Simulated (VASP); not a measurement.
# Ca (Fd-3m) in VASP: notebook, part 2 of 2

VASP 6.6.1. The steps go on from the part before.

### Step 5. Relaxation of cell and atoms, PBEsol

INCAR reads:

```
PREC = Accurate
ENCUT = 600
EDIFF = 1E-6
ISMEAR = 0
SIGMA = 0.1
LREAL = F
LASPH = T
NELM = 100
ALGO = Fast
ISIF = 3
LWAVE = F
LCHARG = F
GGA = PS
IBRION = 2
NSW = 100
EDIFFG = -0.01
```

KPOINTS reads:

```
regular mesh
0
Gamma
  12 12 12
```

POSCAR reads:

```
Ca
1.0
    0.0000000000      4.2186036771      4.2186036771
    4.2186036771      0.0000000000      4.2186036771
    4.2186036771      4.2186036771      0.0000000000
Ca
2
Direct
    0.5000000000      0.5000000000      0.5000000000
    0.7500000000      0.7500000000      0.7500000000
```

Potentials or basis: VASP PAW PBE potentials, release 64 (Ca_sv).

Launch:

```sh
$ cat potpaw_PBE.64/Ca_sv/POTCAR > POTCAR
$ mpirun -np 1 vasp_std > vasp.out
```

OUTCAR:

```text
PREC = Accurate
   ENCUT = 600
   EDIFF = 1E-6
   ISMEAR = 0
   LREAL = F
   LASPH = T
   NELM = 100
   ISIF = 3
   GGA = PS
   IBRION = 2
   NSW = 100
   EDIFFG = -0.01

 ion  position               nearest neighbor table
   1  0.500  0.500  0.500-
   2  0.750  0.750  0.750-

  LATTYP: Found a face centered cubic cell.
 ALAT       =     8.4372073542

  Lattice vectors:

 A1 = (   0.0000000000,   4.2186036771,   4.2186036771)
 A2 = (   4.2186036771,   0.0000000000,   4.2186036771)
 A3 = (   4.2186036771,   4.2186036771,   0.0000000000)

Analysis of symmetry for initial positions (statically):
=====================================================================
 Subroutine PRICEL returns:
 Original cell was already a primitive cell.

 Routine SETGRP: Setting up the symmetry group for a
 face centered cubic supercell.

 Subroutine GETGRP returns: Found 48 space group operations
 (whereof 24 operations were pure point group operations)
 out of a pool of 48 trial point group operations.

The static configuration has the point symmetry T_d .
[... 179 lines left out ...]
      6     -23.9664      2.00000
      7     -23.9664      2.00000
      8     -23.9664      2.00000
      9      -3.0734      2.00000
     10       0.6258      0.00000
     11       0.6261      0.00000
     12       0.6268      0.00000
     13       0.8439      0.00000
     14       0.8458      0.00000
[... 377 lines left out ...]
      1     -42.9696      2.00000
      2     -42.9606      2.00000
      3     -24.0512      2.00000
      4     -24.0476      2.00000
      5     -24.0269      2.00000
      6     -23.9798      2.00000
      7     -23.9584      2.00000
      8     -23.9552      2.00000
      9      -1.7640      2.00000
     10      -0.7971      2.00000
     11       0.3716      0.00000
     12       0.6024      0.00000
     13       0.7791      0.00000
     14       0.8372      0.00000

 [... further k-points ...]

------------------------ aborting loop because EDIFF is reached ----------------------------------------

  FORCE on cell =-STRESS in cart. coord.  units (eV):
  Direction    XX          YY          ZZ          XY          YZ          ZX
  --------------------------------------------------------------------------------------
  -------------------------------------------------------------------------------------
  Total        0.0008620      0.0008620      0.0008620      0.0000000      0.0000000      0.0000000
  in kB        0.0091975      0.0091975      0.0091975      0.0000000      0.0000000      0.0000000
  external PRESSURE =       0.0091975 kB  Pullay stress =       0.0000000 kB

 VOLUME and BASIS-vectors are now :
 -----------------------------------------------------------------------------
  energy-cutoff  :      600.00
  volume of cell :      150.15
      direct lattice vectors                 reciprocal lattice vectors
     0.000000000  4.218603677  4.218603677    -0.118522629  0.118522629  0.118522629
     4.218603677  0.000000000  4.218603677     0.118522629 -0.118522629  0.118522629
     4.218603677  4.218603677  0.000000000     0.118522629  0.118522629 -0.118522629

 POSITION                                       TOTAL-FORCE (eV/Angst)
 -----------------------------------------------------------------------------------
      4.21860      4.21860      4.21860        -0.000000     -0.000000      0.000000
      6.32791      6.32791      6.32791         0.000000      0.000000     -0.000000
 -----------------------------------------------------------------------------------
    total drift:                               -0.000000     -0.000000      0.000000

  FREE ENERGIE OF THE ION-ELECTRON SYSTEM (eV)
  ---------------------------------------------------
  free  energy   TOTEN  =        -2.0582100977 eV

  energy  without entropy=       -2.0399998768  energy(sigma->0) =       -2.04910499

 reached required accuracy - stopping structural energy minimisation
```

OSZICAR:

```text
N       E                     dE             d eps       ncg     rms          rms(c)
DAV:   1     0.176423803252E+03    0.17642E+03   -0.10198E+04  2048   0.130E+03
DAV:   2     0.790085919332E+01   -0.16852E+03   -0.16738E+03  2268   0.348E+02
DAV:   3    -0.145644560507E+01   -0.93573E+01   -0.93114E+01  3948   0.605E+01
DAV:   4    -0.202186207696E+01   -0.56542E+00   -0.56103E+00  2832   0.137E+01
DAV:   5    -0.204816085533E+01   -0.26299E-01   -0.26274E-01  3378   0.220E+00    0.214E+00
RMM:   6    -0.205156723904E+01   -0.34064E-02   -0.12099E-02  2070   0.122E+00    0.133E+00
RMM:   7    -0.205780338714E+01   -0.62361E-02   -0.30241E-02  2074   0.214E+00    0.108E-01
RMM:   8    -0.205793250702E+01   -0.12912E-03   -0.64808E-03  2343   0.873E-01    0.406E-02
RMM:   9    -0.205810299715E+01   -0.17049E-03   -0.16225E-03  2500   0.405E-01    0.245E-02
RMM:  10    -0.205817502334E+01   -0.72026E-04   -0.35480E-04  2481   0.150E-01    0.277E-02
RMM:  11    -0.205818661694E+01   -0.11594E-04   -0.23002E-04  2502   0.102E-01    0.235E-02
RMM:  12    -0.205819600089E+01   -0.93839E-05   -0.91224E-05  2428   0.412E-02    0.633E-03
RMM:  13    -0.205820243954E+01   -0.64386E-05   -0.58904E-05  1760   0.197E-02    0.470E-04
RMM:  14    -0.205820516720E+01   -0.27277E-05   -0.28055E-05  1683   0.121E-02    0.180E-03
RMM:  15    -0.205820648044E+01   -0.13132E-05   -0.18327E-05  1604   0.991E-03    0.612E-03
RMM:  16    -0.205820814095E+01   -0.16605E-05   -0.13133E-05  1471   0.750E-03    0.350E-03
RMM:  17    -0.205820938764E+01   -0.12467E-05   -0.92814E-06  1462   0.667E-03    0.171E-03
RMM:  18    -0.205821009769E+01   -0.71006E-06   -0.63633E-06   987   0.435E-03
   1 F= -.20582101E+01 E0= -.20491050E+01  d E =-.205821E+01
```

Wall time 1.9 min (1 thread of Intel Xeon 6975P-C (Granite Rapids), shared host); peak memory 0.41 GiB.

Results:

```
Free energy             : -2.0582 eV
Pressure after relaxing : 0.0 GPa
Band gap on the k mesh  : zero (bands 10 and 11 overlap by 0.82 eV)
```

Final structure:
```cif
data_structure
_symmetry_space_group_name_H-M 'P 1'
_symmetry_Int_Tables_number 1
_cell_length_a 5.9660
_cell_length_b 5.9660
_cell_length_c 5.9660
_cell_angle_alpha 60.000
_cell_angle_beta 60.000
_cell_angle_gamma 60.000
_cell_volume 150.15
loop_
_atom_site_label
_atom_site_type_symbol
_atom_site_fract_x
_atom_site_fract_y
_atom_site_fract_z
_atom_site_occupancy
Ca1 Ca 0.50000 0.50000 0.50000 1
Ca2 Ca 0.75000 0.75000 0.75000 1
```

Caveat: the relaxation stopped at its first step, so nothing moved; the PAW data sets were made with another functional, which shifts forces and pressure a little.

### Step 6. Overview

```tsv
task	cell	k mesh	cutoff (eV)	gap on the mesh (eV)	pressure (GPa)
single point	a = 5.966 Å, angles 60.0°, 2 atoms	12 × 12 × 12	520	none	0.0
single point	a = 5.966 Å, angles 60.0°, 2 atoms	14 × 14 × 14	520	none	0.0
relaxation of cell and atoms	relaxed from a = 5.194 Å, angles 60.0°, 2 atoms	14 × 14 × 14	600	none	0.0
relaxation of cell and atoms	relaxed from a = 5.966 Å, angles 60.0°, 2 atoms	12 × 12 × 12	600	none	0.0
```

Alike in all rows: level PBEsol; potentials or basis VASP PAW PBE potentials, release 64 (Ca_sv); no spin polarisation; smearing gaussian 0.1 eV.

Caveats: the PAW data sets were made with another functional, which shifts forces and pressure a little; the relaxation stopped at its first step, so nothing moved (at least some runs).

Absolute energies hang on the potentials; compare differences alone.
